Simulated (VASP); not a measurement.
BaIBr, a slab with vacuum:

```xyz
3
Lattice="5.0504 0.0000 0.0000 -2.5252 4.3738 0.0000 0.0000 0.0000 31.8809" Properties=species:S:1:pos:R:3 pbc="T T T"
Ba    0.0000    0.0000    9.1342
Br    0.0000    2.9159   10.5893
I     2.5252    1.4579    7.2765
```

Base run:

* Program: VASP 6.6.1
* Functional: r2SCAN
* Potentials or basis: VASP PAW PBE potentials, release 64 (Ba_sv, Br, I)
* Cutoff: 440 eV
* k mesh: 6 × 6 × 1
* Occupations: gaussian, width 0.01 eV
* Spin: no spin polarisation

Its results: band gap on the k mesh 4.97 eV (least direct gap 5.12 eV); largest force 0.052 eV/Å.

**Question.** The run is repeated on the same cell with these changes: functional from r2SCAN to PBE; cutoff from 440 eV to 400 eV; further incar settings from ALGO = Normal; EDIFF = 1e-06; NBANDS = 19 to ALGO = Normal; EDIFF = 1e-06; NBANDS = 19; NELMDL = -8. What comes out?

**Answer.** Band gap on the k mesh 4.48 eV (least direct gap 4.58 eV); largest force 0.079 eV/Å.

Caveats: spin-orbit coupling is left out, which moves the levels of the heavy elements; the PAW data sets were made with another functional, which shifts forces and pressure a little (at least some runs).

A k mesh can miss the band edges.

Wall time of the runs with 3 atoms in the input: PBE single point, 2.2 min; r2SCAN single point, 8.9 min. They ran on one MPI rank of Intel Xeon 8481C. Launch command: `mpirun -np 1 vasp_std > vasp.out`. The times give a sense of scale, and aren't a controlled comparison. The hosts were shared with other jobs, which can slow a run.
